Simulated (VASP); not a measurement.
Wanted: the native input for a VASP 6.6.1 run.

```yaml
Task: single point
Functional: PBE
Potentials_or_basis: VASP PAW PBE potentials, release 64 (Re, B, Pt)
Cutoff: 520 eV
k_mesh: 14 × 16 × 16
Occupations: gaussian, width 0.1 eV
Spin: no spin polarisation
Dipole_correction: no
Further_INCAR_settings: ALGO = Fast; EDIFF = 1e-06; NBANDS = 17
```

The structure of ReBPt lies in POSCAR:

```
ReBPt
1.0
    3.1576532525      0.0000000000      0.0000000000
    0.0000000000      1.4827942088      4.0453878595
    0.0000000000     -1.4827942088      4.0453878595
Re B Pt
1 1 1
Direct
    0.5000000000      0.9956564473      0.9956564473
    0.5000000000      0.2958845331      0.2958845331
    0.0000000000      0.7102044856      0.7102044856
```

One way to write it, as run:

INCAR

```
PREC = Accurate
ENCUT = 520
EDIFF = 1E-6
ISMEAR = 0
SIGMA = 0.1
LREAL = False
LASPH = True
NELM = 100
ALGO = Fast
ISIF = 2
LWAVE = False
LCHARG = False
GGA = PE
NBANDS = 17
```

KPOINTS

```
Automatic mesh
0
Gamma
  14 16 16
```

Potentials or basis: VASP PAW PBE potentials, release 64 (Re, B, Pt).

The run is started by

```sh
$ cat potpaw_PBE.64/Re/POTCAR potpaw_PBE.64/B/POTCAR potpaw_PBE.64/Pt/POTCAR > POTCAR
$ mpirun -np 1 vasp_std > vasp.out
```

It gave:

```yaml
Pressure: -0.1 GPa
Largest_force: 0.027 eV/Å
Band_gap_on_the_k_mesh: zero (band 10 reaches 10.24 eV, above the bottom of band 11 at 8.38 eV)
```

Caveat: spin-orbit coupling is left out, which moves the levels of the heavy elements.

It took 3 min on 1 thread of Intel(R) Xeon(R) 6975P-C (Granite Rapids), on a shared host, peak memory 0.54 GiB.
